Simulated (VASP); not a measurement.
The system is AlN.

```
Al N
1.0
     3.12069    0.00000    0.00000
    -1.56034    2.70259    0.00000
     0.00000    0.00000   10.11143
Al N
4 4
Direct
  0.00000 0.00000 0.99875
  0.33333 0.66667 0.24983
  0.00000 0.00000 0.49875
  0.66667 0.33333 0.74983
  0.00000 0.00000 0.18822
  0.33333 0.66667 0.43820
  0.00000 0.00000 0.68822
  0.66667 0.33333 0.93820
```

```yaml
Program: VASP 6.6.1
Task: relaxation of cell and atoms
Functional: PBEsol
Potentials_or_basis: VASP PAW PBE potentials, release 64 (Al, N)
Cutoff: 600 eV
k_mesh: 12 × 12 × 2
Occupations: fermi-dirac, width 0.02 eV
Spin: no spin polarisation
```

At the start: pressure -3.5 GPa; volume 10.66 Å³/atom.

**Question.** How do energy, volume and symmetry change on relaxing?

**Answer.** Over 5 steps the energy falls by 2.2 meV/atom and the volume is 10.47 Å³/atom (-1.8 %); space group P6_3mc (No. 186, to 0.1 Å) before and after.

Step by step:
```csv
step,energy change (eV),largest force (eV/Å),pressure (GPa),volume (Å³)
1,0.0000,0.0026,-3.54,85.28
2,-0.0034,0.0135,3.36,82.41
3,-0.0172,0.0073,0.00,83.75
4,-0.0172,0.0075,0.07,83.72
5,-0.0172,0.0039,-0.05,83.77
```

Final structure:
```
Al N
1.0
     3.10260    0.00000    0.00000
    -1.55130    2.68693    0.00000
     0.00000    0.00000   10.04825
Al N
4 4
Cartesian
  0.0000 0.0000 10.0354
  0.0000 1.7913 2.5103
  3.1026 0.0000 5.0113
  1.5513 0.8956 7.5344
  1.5513 2.6869 1.8913
  0.0000 1.7913 4.4035
  0.0000 0.0000 6.9154
  1.5513 0.8956 9.4277
```

Caveat: the PAW data sets were made with another functional, which shifts forces and pressure a little.

Run time: the PBEsol cell relaxation behind this (8 atoms in its input) took 2.1 min of wall time on one MPI rank of AMD EPYC 9R45 (Zen 5). The command was `mpirun -np 1 vasp_std > vasp.out`. The host was shared with other jobs, which can slow a run.
